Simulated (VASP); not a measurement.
# TlZnSe2 (I4/mcm) in VASP: single point with r2SCAN

Aim: the single point of TlZnSe2 with r2SCAN.

All numbers are computed with VASP 6.6.1; they aren't measurements. Logs are shortened: lines on timing, memory, paths and dates and some standing lists are left out, and cuts for length are marked.

**1. The cell of the first run**

It takes space group I4/mcm (No. 140, tetragonal). The conventional cell has a = 7.876 Å, b = 7.876 Å, c = 6.679 Å, α = 90.00°, β = 90.00°, γ = 90.00°. Zn (site symmetry -42m) has 4 Se at 2.45 Å within 3.2 Å. Tl (site symmetry 422) has 2 Tl at 3.34 Å and 8 Se at 3.39 Å and 4 Zn at 3.94 Å within 4.4 Å. Within 3.2 Å of Se (site symmetry m2m) lie 2 Zn at 2.45 Å.

**2. Single point, r2SCAN**

The input, POSCAR:

```
TlZnSe2
1.0
   -3.9381960000      3.9381960000      3.3392980000
    3.9381960000     -3.9381960000      3.3392980000
    3.9381960000      3.9381960000     -3.3392980000
Zn Tl Se
2 2 4
Direct
    0.7500000000      0.2500000000      0.5000000000
    0.2500000000      0.7500000000      0.5000000000
    0.2500000000      0.2500000000      0.0000000000
    0.7500000000      0.7500000000      0.0000000000
    0.6611726926      0.1611726926      0.8223453852
    0.1611726926      0.3388273074      0.5000000000
    0.3388273074      0.8388273074      0.1776546148
    0.8388273074      0.6611726926      0.5000000000
```

The input, INCAR.step1:

```
PREC = Accurate ; ENCUT = 520
ISMEAR = -1 ; SIGMA = 0.039
LREAL = False ; LASPH = True
NELM = 60 ; NBANDS = 47
GGA = PE ; ALGO = Normal
EDIFF = 1E-4 ; LWAVE = True
LCHARG = False
```

The input, INCAR.step2:

```
PREC = Accurate ; ENCUT = 520
EDIFF = 1E-6 ; ISMEAR = -1
SIGMA = 0.039 ; LREAL = False
LASPH = True ; NELM = 60
ALGO = Normal ; ISIF = 2
LWAVE = False ; LCHARG = False
METAGGA = R2SCAN ; LMIXTAU = True
NBANDS = 47 ; ISTART = 1
```

The input, KPOINTS:

```
Automatic mesh
0
Gamma
  6 6 6
```

Potentials or basis: VASP PAW PBE potentials, release 64 (Zn, Tl_d, Se).

Launch:

```console
> cat potpaw_PBE.64/Zn/POTCAR potpaw_PBE.64/Tl_d/POTCAR potpaw_PBE.64/Se/POTCAR > POTCAR
> cp INCAR.step1 INCAR
> mpirun -np 1 vasp_std > vasp.out
> cp INCAR.step2 INCAR
> mpirun -np 1 vasp_std > vasp.out
```

OUTCAR:

```text
PREC = Accurate
   ENCUT = 520
   EDIFF = 1E-6
   ISMEAR = -1
   LREAL = False
   LASPH = True
   NELM = 60
   ISIF = 2
   METAGGA = R2SCAN
   ISTART = 1

 ion  position               nearest neighbor table
   1  0.750  0.250  0.500-   6 2.45   8 2.45   7 2.45   5 2.45
   2  0.250  0.750  0.500-   6 2.45   8 2.45   5 2.45   7 2.45
   3  0.250  0.250  0.000-   4 3.34   4 3.34   7 3.39   5 3.39   6 3.39   8 3.39   6 3.39   8 3.39
                             5 3.39   7 3.39
   4  0.750  0.750  0.000-   3 3.34   3 3.34   7 3.39   5 3.39   7 3.39   8 3.39   8 3.39   5 3.39
                             6 3.39   6 3.39
   5  0.661  0.161  0.822-   2 2.45   1 2.45   3 3.39   4 3.39   3 3.39   4 3.39
   6  0.161  0.339  0.500-   1 2.45   2 2.45   4 3.39   3 3.39   3 3.39   4 3.39
   7  0.339  0.839  0.178-   1 2.45   2 2.45   3 3.39   4 3.39   3 3.39   4 3.39
   8  0.839  0.661  0.500-   1 2.45   2 2.45   3 3.39   4 3.39   4 3.39   3 3.39

  LATTYP: Found a body centered tetragonal cell.
 ALAT       =     7.8763920000
 C/A-ratio  =     0.8479258016

  Lattice vectors:

 A1 = (  -3.9381960000,   3.9381960000,   3.3392980000)
 A2 = (   3.9381960000,  -3.9381960000,   3.3392980000)
 A3 = (   3.9381960000,   3.9381960000,  -3.3392980000)

Analysis of symmetry for initial positions (statically):
=====================================================================
 Subroutine PRICEL returns:
 Original cell was already a primitive cell.

 Routine SETGRP: Setting up the symmetry group for a
 body centered tetragonal supercell.

 Subroutine GETGRP returns: Found 16 space group operations
 (whereof  8 operations were pure point group operations)
 out of a pool of 16 trial point group operations.

The static configuration has the point symmetry C_4h.
 The point group associated with its full space group is D_4h.

Analysis of symmetry for dynamics (positions and initial velocities):
=====================================================================
 Subroutine PRICEL returns:
 Original cell was already a primitive cell.

 Routine SETGRP: Setting up the symmetry group for a
 body centered tetragonal supercell.

 Subroutine GETGRP returns: Found 16 space group operations
 (whereof  8 operations were pure point group operations)
 out of a pool of 16 trial point group operations.

The dynamic configuration has the point symmetry C_4h.
 The point group associated with its full space group is D_4h.

 Subroutine INISYM returns: Found 16 space group operations
 (whereof  8 operations are pure point group operations),
 and found     1 'primitive' translations

----------------------------------------------------------------------------------------

                                     Primitive cell

  volume of cell :     207.1619

  direct lattice vectors                    reciprocal lattice vectors
    -3.938196000  3.938196000  3.339298000     0.000000000  0.126961685  0.149732069
     3.938196000 -3.938196000  3.339298000     0.126961685  0.000000000  0.149732069
     3.938196000  3.938196000 -3.339298000     0.126961685  0.126961685  0.000000000

  length of vectors
     6.493819108  6.493819108  6.493819108     0.196313428  0.196313428  0.179550937

  position of ions in fractional coordinates (direct lattice)
     0.750000000  0.250000000  0.500000000
     0.250000000  0.750000000  0.500000000
     0.250000000  0.250000000  0.000000000
     0.750000000  0.750000000  0.000000000
     0.661172693  0.161172693  0.822345385
     0.161172693  0.338827307  0.500000000
     0.338827307  0.838827307  0.177654615
     0.838827307  0.661172693  0.500000000

  ion indices of the primitive-cell ions
   primitive index   ion index
                 1           1
                 2           2
                 3           3
                 4           4
                 5           5
                 6           6
                 7           7
                 8           8

----------------------------------------------------------------------------------------

 KPOINTS: Automatic mesh

Automatic generation of k-mesh.
 Grid dimensions read from file:
 generate k-points for:    6    6    6

 Generating k-lattice:

  Cartesian coordinates                     Fractional coordinates (reciprocal lattice)
     0.000000000  0.021160281  0.024955345     0.166666667  0.000000000 -0.000000000
     0.021160281  0.000000000  0.024955345     0.000000000  0.166666667 -0.000000000
     0.021160281  0.021160281  0.000000000     0.000000000  0.000000000  0.166666667

  Length of vectors
     0.032718905  0.032718905  0.029925156

  Shift w.r.t. Gamma in fractional coordinates (k-lattice)
     0.000000000  0.000000000  0.000000000

 Subroutine IBZKPT returns following result:
 ===========================================

 Found     30 irreducible k-points:

 Following reciprocal coordinates:
            Coordinates               Weight
  0.000000  0.000000  0.000000      1.000000
  0.166667  0.000000 -0.000000      8.000000
  0.333333 -0.000000  0.000000      8.000000
  0.500000  0.000000  0.000000      4.000000
  0.166667  0.166667  0.000000      8.000000
  0.333333  0.166667  0.000000     16.000000
[... 16 lines left out ...]
 -0.333333 -0.333333  0.166667      8.000000
 -0.166667 -0.333333  0.166667      8.000000
 [... further k-points ...]
   k-points           NKPTS =     30   k-points in BZ     NKDIM =     30   number of bands    NBANDS=     47
   number of dos      NEDOS =    301   number of ions     NIONS =      8
   total plane-waves  NPLWV = 110592
   dimension x,y,z NGX =    48 NGY =   48 NGZ =   48
   dimension x,y,z NGXF=    96 NGYF=   96 NGZF=   96
   ions per type =               2   2   4
   NGX,Y,Z   is equivalent  to a cutoff of  12.29, 12.29, 12.29 a.u.
   NGXF,Y,Z  is equivalent  to a cutoff of  24.58, 24.58, 24.58 a.u.
 SYSTEM =  unknown system
   PREC   = accura    normal or accurate (medium, high low for compatibility)
   ISTART =      1    job   : 0-new  1-cont  2-samecut
   ICHARG =      0    charge: 1-file 2-atom 10-const
   ISPIN  =      1    spin polarized calculation?
   LNONCOLLINEAR =      F non collinear calculations
   LSORBIT =      F    spin-orbit coupling
   LASPH  =      T    aspherical Exc in radial PAW
   ENCUT  =  520.0 eV  38.22 Ry    6.18 a.u.  12.07 12.07 12.07*2*pi/ulx,y,z
   NELM   =     60;   NELMIN=  2; NELMDL=  0     # of ELM steps
   EDIFF  = 0.1E-05   stopping-criterion for ELM
   LREAL  =      F    real-space projection
   EDIFFG = 0.1E-04   stopping-criterion for IOM
   NSW    =      0    number of steps for IOM
   IBRION =     -1    ionic relax: 0-MD 1-quasi-New 2-CG
   NFREE  =      0    steps in history (QN), initial steepest desc. (CG)
   ISIF   =      2    stress and relaxation
   ISYM   =      2    0-nonsym 1-usesym 2-fastsym
   POTIM  = 0.5000    time-step for ionic-motion
   TEBEG  =    0.0;   TEEND  =   0.0 temperature during run
   PSTRESS=    0.0 pullay stress
   NELECT =      74.0000    total number of electrons
   NUPDOWN=      -1.0000    fix difference up-down
   EMIN   =  10.00;   EMAX   =-10.00  energy-range for DOS
   EFERMI =   0.00;   METHOD = LEGACY
   ISMEAR =    -1;   SIGMA  =   0.04  broadening in eV -4-tet -1-fermi 0-gaus
   EFERMI_NEDOS =   21; number of points for ismear=-14 and -15
   IALGO  =     38    algorithm
   IMIX   =      4    mixing-type and parameters
     AMIX     =   0.40;   BMIX     =  1.00
     AMIX_MAG =   1.60;   BMIX_MAG =  1.00
  volume/ion in A,a.u.               =      25.90       174.75
  Fermi-wavevector in a.u.,A,eV,Ry     =   1.161579  2.195066 18.357879  1.349266
  Thomas-Fermi vector in A             =   2.298150
   LORBIT       =      0    0 simple, 1 ext, 2 COOP (PROOUT), +10 PAW based schemes
   METAGGA = R2SCAN    functional components
   LHFCALC =     F    Hartree Fock is set to
   AEXX    =    0.0000 exact exchange contribution
   IVDW    =     0    specifies the selected vdW correction
   LEPSILON=     F    determine dielectric tensor
   LRPA    =     F    only Hartree local field effects (RPA)
 non-spin polarized calculation
  energy-cutoff  :      520.00
  volume of cell :      207.16
 maximum number of plane-waves:      5624
   NGX = 25   NGY = 25   NGZ = 25

 number of electron      74.0000003 magnetization

 Free energy of the ion-electron system (eV)
  ---------------------------------------------------
  ext. energy  EPLUGINS =         0.00000000
  ---------------------------------------------------
  free energy    TOTEN  =      -184.59122473 eV

  energy without entropy =     -184.56180446  energy(sigma->0) =     -184.57651460

 E-fermi :   2.1714     XC(G=0):  -9.9245

 val. band max:        2.1492423743   @ k =   0.1667   0.1667   0.1667
 cond. band min:       2.1823927398   @ k =  -0.3333   0.1667   0.0000
 fundamental gap:      0.0331503655
 Fermi energy:         2.1714393078

 k-point     1 :       0.0000    0.0000    0.0000
  band No.  band energies     occupation
      1     -10.9095      2.00000
      2     -10.0798      2.00000
      3      -9.8559      2.00000
      4      -9.8558      2.00000
      5      -9.0061      2.00000
      6      -8.5944      2.00000
[... 39 lines left out ...]
     46       9.5089      0.00000
     47       9.5089      0.00000

 k-point     2 :       0.1667    0.0000   -0.0000
  band No.  band energies     occupation
      1     -10.8335      2.00000
      2     -10.1043      2.00000
      3      -9.8723      2.00000
      4      -9.8704      2.00000
      5      -8.9627      2.00000
      6      -8.6215      2.00000
[... 39 lines left out ...]
     46       9.3713      0.00000
     47       9.6760      0.00000

 k-point     3 :       0.3333   -0.0000    0.0000
  band No.  band energies     occupation
      1     -10.6314      2.00000
      2     -10.1923      2.00000
      3      -9.9092      2.00000
      4      -9.9079      2.00000
      5      -8.8440      2.00000
      6      -8.6304      2.00000
[... 39 lines left out ...]
     46       8.6517      0.00000
     47       8.9592      0.00000

 k-point     4 :       0.5000    0.0000    0.0000
  band No.  band energies     occupation
      1     -10.3817      2.00000
      2     -10.3817      2.00000
      3      -9.9295      2.00000
      4      -9.9295      2.00000
      5      -8.6832      2.00000
      6      -8.6832      2.00000
[... 939 lines left out ...]
     46       8.5790      0.00000
     47       8.8171      0.00000

 k-point    23 :      -0.3333   -0.3333    0.1667
  band No.  band energies     occupation
      1     -10.3604      2.00000
      2     -10.2854      2.00000
      3      -9.9942      2.00000
      4      -9.9388      2.00000
      5      -8.8425      2.00000
      6      -8.6838      2.00000
[... 39 lines left out ...]
     46       8.4579      0.00000
     47       8.8369      0.00000

 k-point    24 :      -0.1667   -0.3333    0.1667
  band No.  band energies     occupation
      1     -10.5063      2.00000
      2     -10.2468      2.00000
      3      -9.9342      2.00000
      4      -9.9333      2.00000
      5      -8.6847      2.00000
      6      -8.6814      2.00000
[... 39 lines left out ...]
     46       8.5221      0.00000
     47       9.0613      0.00000

 [... further k-points ...]

------------------------ aborting loop because EDIFF is reached ----------------------------------------

  FORCE on cell =-STRESS in cart. coord.  units (eV):
  Direction    XX          YY          ZZ          XY          YZ          ZX
  --------------------------------------------------------------------------------------
  -------------------------------------------------------------------------------------
  Total       -2.1051336     -2.1051336      0.5747935      0.0000000      0.0000000      0.0000000
  in kB      -16.2809751    -16.2809751      4.4454179      0.0000000      0.0000000      0.0000000
  external PRESSURE =      -9.3721775 kB  Pullay stress =       0.0000000 kB

 VOLUME and BASIS-vectors are now :
 -----------------------------------------------------------------------------
  energy-cutoff  :      520.00
  volume of cell :      207.16
      direct lattice vectors                 reciprocal lattice vectors
    -3.938196000  3.938196000  3.339298000     0.000000000  0.126961685  0.149732069
     3.938196000 -3.938196000  3.339298000     0.126961685  0.000000000  0.149732069
     3.938196000  3.938196000 -3.339298000     0.126961685  0.126961685  0.000000000

 POSITION                                       TOTAL-FORCE (eV/Angst)
 -----------------------------------------------------------------------------------
     -0.00000      3.93820      1.66965         0.000000     -0.000000     -0.000000
      3.93820     -0.00000      1.66965         0.000000     -0.000000     -0.000000
      0.00000      0.00000      1.66965         0.000000     -0.000000     -0.000000
      0.00000      0.00000      5.00895         0.000000     -0.000000     -0.000000
      1.26946      5.20766     -0.00000         0.017146      0.017146     -0.000000
      2.66874      1.26946     -0.00000        -0.017146      0.017146      0.000000
      2.66874     -1.26946      3.33930        -0.017146     -0.017146      0.000000
      1.26946      2.66874      3.33930         0.017146     -0.017146      0.000000
 -----------------------------------------------------------------------------------
    total drift:                                0.000000      0.000000     -0.000000

  FREE ENERGIE OF THE ION-ELECTRON SYSTEM (eV)
  ---------------------------------------------------
  free  energy   TOTEN  =      -184.5912247309 eV

  energy  without entropy=     -184.5618044638  energy(sigma->0) =     -184.57651460
```

Run time: 28 min. Hardware: 1 thread of Intel Xeon 8481C, shared host; peak memory 0.53 GiB.

Results:

```
Free energy            : -184.5912 eV
Pressure               : -0.9 GPa
Largest force          : 0.024 eV/Å
Band gap on the k mesh : zero (bands 37 and 38 overlap by 0.42 eV)
```

Forces in eV/Å, atoms in the order of the input:
```
Zn   0.000  0.000  0.000
Zn   0.000  0.000  0.000
Tl   0.000  0.000  0.000
Tl   0.000  0.000  0.000
Se   0.017  0.017  0.000
Se  -0.017  0.017  0.000
Se  -0.017 -0.017  0.000
Se   0.017 -0.017  0.000
```

Levels at points of the mesh, in eV from the Fermi level:
```
           k point  band 35  band 36  band 37  band 38  band 39  band 40
(0.00, 0.00, 0.00)    -0.38    -0.16     0.02     0.02     3.91     4.61
(0.50, 0.00, 0.00)    -0.49    -0.49    -0.15    -0.15     3.91     3.91
(0.50, 0.50, 0.00)    -0.59    -0.57     0.05     0.08     2.44     3.36
(0.50, 0.50, 0.50)    -0.50    -0.50    -0.20     0.85     1.59     4.34
```

Caveat: the PAW data sets were made with another functional, which shifts forces and pressure a little; spin-orbit coupling is left out, which moves the levels of the heavy elements.

The gap in the log of VASP goes by the Fermi energy; the results here count the filled bands.